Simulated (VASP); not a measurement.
Write the native input for VASP 6.6.1 that does the following.

```
Task                   : single point
Functional             : PBE
Potentials or basis    : VASP PAW PBE potentials, release 64 (Fe, O)
Cutoff                 : 520 eV
k mesh                 : 11 × 11 × 11
Occupations            : fermi-dirac, width 0.05 eV
Spin                   : no spin polarisation
Dipole correction      : no
Further INCAR settings : ALGO = Normal; EDIFF = 1e-06; NBANDS = 14
```

The structure of FeO (Wuestite) lies in POSCAR:

```
FeO
1.0
    0.0000000000      2.1554000000      2.1554000000
    2.1554000000      0.0000000000      2.1554000000
    2.1554000000      2.1554000000      0.0000000000
Fe O
1 1
Direct
    0.0000000000      0.0000000000      0.0000000000
    0.5000000000      0.5000000000      0.5000000000
```

The input as run:

INCAR

```
PREC     = Accurate       # precision mode
ENCUT    = 520            # plane-wave cutoff, eV
EDIFF    = 1E-6           # SCF threshold, eV
ISMEAR   = -1             # smearing method
SIGMA    = 0.05           # smearing width, eV
LREAL    = False          # projectors in reciprocal space
LASPH    = True           # aspherical terms in the spheres
NELM     = 100            # most SCF steps
ALGO     = Normal         # electronic algorithm
ISIF     = 2              # what is computed and relaxed
LWAVE    = False          # write WAVECAR
LCHARG   = False          # write CHGCAR
GGA      = PE             # functional
NBANDS   = 14             # bands
```

KPOINTS

```
regular mesh
0
Gamma
  11 11 11
```

Potentials or basis: VASP PAW PBE potentials, release 64 (Fe, O).

The run is started by

```sh
$ cat potpaw_PBE.64/Fe/POTCAR potpaw_PBE.64/O/POTCAR > POTCAR
$ mpirun -np 1 vasp_std > vasp.out
```

It gave:

```
Pressure               : -25.4 GPa
Band gap on the k mesh : zero (band 7 reaches 5.53 eV, above the bottom of band 8 at 4.71 eV)
```

Caveat: the run has no spin polarisation; semilocal functionals often make such compounds metallic where correlation or magnetic order opens a gap, which also shifts bond lengths.

Run time: 40 s on 1 thread of AMD EPYC 7R13 (shared host), peak memory 0.12 GiB.
